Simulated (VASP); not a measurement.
# SiO2 (fluorite type) (Fm-3m) in VASP: a series of runs

Runs on SiO2 (fluorite type). Level: PBE. Tasks: electric field gradients, density of states.

Program: VASP 6.6.1. These are calculated values, not measurements. Logs are shortened: lines on timing, memory, paths and dates and some standing lists are left out, and cuts for length are marked.

### 1 The cell of the first run

Symmetry: Fm-3m, No. 225, cubic system. Conventional cell: a = 4.581 Å, b = 4.581 Å, c = 4.581 Å, α = 90.00°, β = 90.00°, γ = 90.00°. Si (site symmetry m-3m) has 8 O at 1.98 Å within 2.6 Å. O (site symmetry -43m) has 4 Si at 1.98 Å and 6 O at 2.29 Å within 2.6 Å.

### 2 Electric field gradients, PBE

Contents of INCAR:

```
PREC = Accurate
ENCUT = 520
EDIFF = 1E-8
ISMEAR = -1
SIGMA = 0.05
LREAL = F
LASPH = T
NELM = 60
ALGO = Normal
ISIF = 2
LWAVE = F
LCHARG = F
GGA = PE
LEFG = T
NBANDS = 15
```

Contents of KPOINTS:

```
regular mesh
0
Gamma
  12 12 12
```

Contents of POSCAR:

```
SiO2
1.0
    0.0000000000      2.2903572460      2.2903572460
    2.2903572460      0.0000000000      2.2903572460
    2.2903572460      2.2903572460      0.0000000000
Si O
1 2
Direct
    0.0000000000      0.0000000000      0.0000000000
    0.2500000000      0.2500000000      0.2500000000
    0.7500000000      0.7500000000      0.7500000000
```

Potentials or basis: VASP PAW PBE potentials, release 64 (Si, O).

On the command line:

```
cat potpaw_PBE.64/Si/POTCAR potpaw_PBE.64/O/POTCAR > POTCAR
mpirun -np 1 vasp_std > vasp.out
```

OUTCAR:

```text
PREC = Accurate
   ENCUT = 520
   EDIFF = 1E-8
   ISMEAR = -1
   LREAL = F
   LASPH = T
   NELM = 60
   ISIF = 2
   GGA = PE

 ion  position               nearest neighbor table
   1  0.000  0.000  0.000-   3 1.98   3 1.98   3 1.98   2 1.98   3 1.98   2 1.98   2 1.98   2 1.98

   2  0.250  0.250  0.250-   1 1.98   1 1.98   1 1.98   1 1.98
   3  0.750  0.750  0.750-   1 1.98   1 1.98   1 1.98   1 1.98

  LATTYP: Found a face centered cubic cell.
 ALAT       =     4.5807144920

  Lattice vectors:

 A1 = (   0.0000000000,   2.2903572460,   2.2903572460)
 A2 = (   2.2903572460,   0.0000000000,   2.2903572460)
 A3 = (   2.2903572460,   2.2903572460,   0.0000000000)

Analysis of symmetry for initial positions (statically):
=====================================================================
 Subroutine PRICEL returns:
 Original cell was already a primitive cell.

 Routine SETGRP: Setting up the symmetry group for a
 face centered cubic supercell.

 Subroutine GETGRP returns: Found 48 space group operations
 (whereof 48 operations were pure point group operations)
 out of a pool of 48 trial point group operations.

The static configuration has the point symmetry O_h .

Analysis of symmetry for dynamics (positions and initial velocities):
=====================================================================
 Subroutine PRICEL returns:
 Original cell was already a primitive cell.

 Routine SETGRP: Setting up the symmetry group for a
 face centered cubic supercell.

 Subroutine GETGRP returns: Found 48 space group operations
 (whereof 48 operations were pure point group operations)
 out of a pool of 48 trial point group operations.

The dynamic configuration has the point symmetry O_h .

 Subroutine INISYM returns: Found 48 space group operations
 (whereof 48 operations are pure point group operations),
 and found     1 'primitive' translations

----------------------------------------------------------------------------------------

                                     Primitive cell

  volume of cell :      24.0292

  direct lattice vectors                    reciprocal lattice vectors
     0.000000000  2.290357246  2.290357246    -0.218306555  0.218306555  0.218306555
     2.290357246  0.000000000  2.290357246     0.218306555 -0.218306555  0.218306555
     2.290357246  2.290357246  0.000000000     0.218306555  0.218306555 -0.218306555

  length of vectors
     3.239054280  3.239054280  3.239054280     0.378118045  0.378118045  0.378118045

  position of ions in fractional coordinates (direct lattice)
     0.000000000  0.000000000  0.000000000
     0.250000000  0.250000000  0.250000000
     0.750000000  0.750000000  0.750000000

  ion indices of the primitive-cell ions
   primitive index   ion index
                 1           1
                 2           2
                 3           3

----------------------------------------------------------------------------------------

 KPOINTS: regular mesh

Automatic generation of k-mesh.
 Grid dimensions read from file:
 generate k-points for:   12   12   12

 Generating k-lattice:

  Cartesian coordinates                     Fractional coordinates (reciprocal lattice)
    -0.018192213  0.018192213  0.018192213     0.083333333  0.000000000  0.000000000
     0.018192213 -0.018192213  0.018192213     0.000000000  0.083333333  0.000000000
     0.018192213  0.018192213 -0.018192213     0.000000000  0.000000000  0.083333333

  Length of vectors
     0.031509837  0.031509837  0.031509837

  Shift w.r.t. Gamma in fractional coordinates (k-lattice)
     0.000000000  0.000000000  0.000000000

 Subroutine IBZKPT returns following result:
 ===========================================

 Found     72 irreducible k-points:

 Following reciprocal coordinates:
[... 32 lines left out ...]
   NGX,Y,Z   is equivalent  to a cutoff of  12.32, 12.32, 12.32 a.u.
   NGXF,Y,Z  is equivalent  to a cutoff of  24.64, 24.64, 24.64 a.u.
 SYSTEM =  unknown system
   PREC   = accura    normal or accurate (medium, high low for compatibility)
   ISTART =      0    job   : 0-new  1-cont  2-samecut
   ICHARG =      2    charge: 1-file 2-atom 10-const
   ISPIN  =      1    spin polarized calculation?
   LNONCOLLINEAR =      F non collinear calculations
   LSORBIT =      F    spin-orbit coupling
   LASPH  =      T    aspherical Exc in radial PAW
   ENCUT  =  520.0 eV  38.22 Ry    6.18 a.u.   6.02  6.02  6.02*2*pi/ulx,y,z
   NELM   =     60;   NELMIN=  2; NELMDL= -5     # of ELM steps
   EDIFF  = 0.1E-07   stopping-criterion for ELM
   LREAL  =      F    real-space projection
   EDIFFG = 0.1E-06   stopping-criterion for IOM
   NSW    =      0    number of steps for IOM
   IBRION =     -1    ionic relax: 0-MD 1-quasi-New 2-CG
   NFREE  =      0    steps in history (QN), initial steepest desc. (CG)
   ISIF   =      2    stress and relaxation
   ISYM   =      2    0-nonsym 1-usesym 2-fastsym
   POTIM  = 0.5000    time-step for ionic-motion
   TEBEG  =    0.0;   TEEND  =   0.0 temperature during run
   PSTRESS=    0.0 pullay stress
   NELECT =      16.0000    total number of electrons
   NUPDOWN=      -1.0000    fix difference up-down
   EMIN   =  10.00;   EMAX   =-10.00  energy-range for DOS
   EFERMI =   0.00;   METHOD = LEGACY
   ISMEAR =    -1;   SIGMA  =   0.05  broadening in eV -4-tet -1-fermi 0-gaus
   EFERMI_NEDOS =   21; number of points for ismear=-14 and -15
   IALGO  =     38    algorithm
   IMIX   =      4    mixing-type and parameters
     AMIX     =   0.40;   BMIX     =  1.00
     AMIX_MAG =   1.60;   BMIX_MAG =  1.00
  volume/ion in A,a.u.               =       8.01        54.05
  Fermi-wavevector in a.u.,A,eV,Ry     =   1.429557  2.701472 27.805334  2.043634
  Thomas-Fermi vector in A             =   2.549498
   LORBIT       =      0    0 simple, 1 ext, 2 COOP (PROOUT), +10 PAW based schemes
   GGA     = PE    functional components
   LHFCALC =     F    Hartree Fock is set to
   AEXX    =    0.0000 exact exchange contribution
   IVDW    =     0    specifies the selected vdW correction
   LEPSILON=     F    determine dielectric tensor
   LRPA    =     F    only Hartree local field effects (RPA)
 non-spin polarized calculation
  energy-cutoff  :      520.00
  volume of cell :       24.03
 maximum number of plane-waves:       661
   NGX = 13   NGY = 13   NGZ = 13

 number of electron      16.0000011 magnetization

 Free energy of the ion-electron system (eV)
  ---------------------------------------------------
  ext. energy  EPLUGINS =         0.00000000
  ---------------------------------------------------
  free energy    TOTEN  =       -19.92953155 eV

  energy without entropy =      -19.92953155  energy(sigma->0) =      -19.92953155

 E-fermi :  10.0286     XC(G=0): -12.2406

 val. band max:        9.1149097368   @ k =   0.5000   0.5000   0.0000
 cond. band min:      10.8732521144   @ k =   0.0000   0.0000   0.0000
 fundamental gap:      1.7583423776
 Fermi energy:        10.0286278719

 k-point     1 :       0.0000    0.0000    0.0000
  band No.  band energies     occupation
      1     -13.4453      2.00000
      2      -6.9249      2.00000
      3       3.5340      2.00000
      4       3.5340      2.00000
      5       3.5340      2.00000
      6       6.9202      2.00000
      7       6.9202      2.00000
      8       6.9202      2.00000
      9      10.8733      0.00000
     10      14.9809      0.00000
     11      14.9809      0.00000
     12      14.9809      0.00000
     13      21.5200      0.00000
     14      21.5200      0.00000
[... 401 lines left out ...]
      2     -10.0103      2.00000
      3       0.4230      2.00000
      4       2.5914      2.00000
      5       3.0966      2.00000
      6       5.0569      2.00000
      7       5.8394      2.00000
      8       7.2101      2.00000
      9      14.4992      0.00000
     10      18.6763      0.00000
     11      18.8944      0.00000
     12      19.1234      0.00000
     13      20.7888      0.00000
     14      23.5648      0.00000
     15      28.0698      0.00000

 [... further k-points ...]
[... 5 lines left out ...]
  --------------------------------------------------------------------------------------
  -------------------------------------------------------------------------------------
  Total        0.0565326      0.0565326      0.0565326      0.0000000      0.0000000     -0.0000000
  in kB        3.7693782      3.7693782      3.7693782      0.0000000      0.0000000     -0.0000000
  external PRESSURE =       3.7693782 kB  Pullay stress =       0.0000000 kB

 VOLUME and BASIS-vectors are now :
 -----------------------------------------------------------------------------
  energy-cutoff  :      520.00
  volume of cell :       24.03
      direct lattice vectors                 reciprocal lattice vectors
     0.000000000  2.290357246  2.290357246    -0.218306555  0.218306555  0.218306555
     2.290357246  0.000000000  2.290357246     0.218306555 -0.218306555  0.218306555
     2.290357246  2.290357246  0.000000000     0.218306555  0.218306555 -0.218306555

 POSITION                                       TOTAL-FORCE (eV/Angst)
 -----------------------------------------------------------------------------------
      0.00000      0.00000      0.00000         0.000000     -0.000000     -0.000000
      1.14518      1.14518      1.14518        -0.000000     -0.000000     -0.000000
      3.43554      3.43554      3.43554         0.000000      0.000000      0.000000
 -----------------------------------------------------------------------------------
    total drift:                                0.000000      0.000000      0.000000

  FREE ENERGIE OF THE ION-ELECTRON SYSTEM (eV)
  ---------------------------------------------------
  free  energy   TOTEN  =       -19.9295315493 eV

  energy  without entropy=      -19.9295315491  energy(sigma->0) =      -19.92953155

 Electric field gradients (V/A^2)
---------------------------------------------------------------------
 ion       V_xx      V_yy      V_zz      V_xy      V_xz      V_yz
---------------------------------------------------------------------
   1      -0.000    -0.000     0.000    -0.000    -0.000    -0.000
   2      -0.000    -0.000     0.000     0.003     0.003     0.003
   3      -0.000    -0.000     0.000     0.003     0.003     0.003
---------------------------------------------------------------------

 Electric field gradients after diagonalization (V/A^2)
 (convention: |V_zz| > |V_xx| > |V_yy|)
----------------------------------------------------------------------
 ion       V_xx      V_yy      V_zz     asymmetry (V_yy - V_xx)/ V_zz
----------------------------------------------------------------------
   1       0.000     0.000    -0.000       0.000
   2      -0.003    -0.003     0.006       0.000
   3      -0.003    -0.003     0.006       0.000
----------------------------------------------------------------------

           NMR quadrupolar parameters

 Cq : quadrupolar parameter    Cq=e*Q*V_zz/h
 eta: asymmetry parameters     (V_yy - V_xx)/ V_zz
 Q  : nuclear electric quadrupole moment in mb (millibarn)
----------------------------------------------------------------------
 ion       Cq(MHz)       eta       Q (mb)
----------------------------------------------------------------------
   1      -0.000       0.000       1.000
   2       0.000       0.000       1.000
   3       0.000       0.000       1.000
----------------------------------------------------------------------
```

Wall time 8.2 s (1 thread of Intel Xeon 6975P-C (Granite Rapids), shared host); peak memory 0.14 GiB.

Results:

```yaml
Free_energy: -19.9295 eV
Pressure: 0.4 GPa
Band_gap_on_the_k_mesh: 1.76 eV, indirect (least direct gap 2.01 eV)
```

Levels at points of the mesh, in eV from the valence-band top:
```tsv
k point	band 4	band 5	band 6	band 7	band 8	band 9	band 10	band 11	band 12	band 13
(0.00, 0.00, 0.00)	-5.58	-5.58	-2.19	-2.19	-2.19	1.76	5.87	5.87	5.87	12.41
(0.50, 0.00, 0.00)	-5.07	-5.07	-4.97	-4.30	-4.30	5.70	9.61	9.81	9.81	13.71
(0.50, 0.50, 0.00)	-7.89	-7.89	-0.95	-0.95	0.00	2.01	7.87	11.00	12.34	12.34
```

Caveat: without QUAD_EFG the Cq values of the log hold for a quadrupole moment of 1 mb, not for the nuclei. A k mesh can miss the band edges.

[end of part 1 of 2]
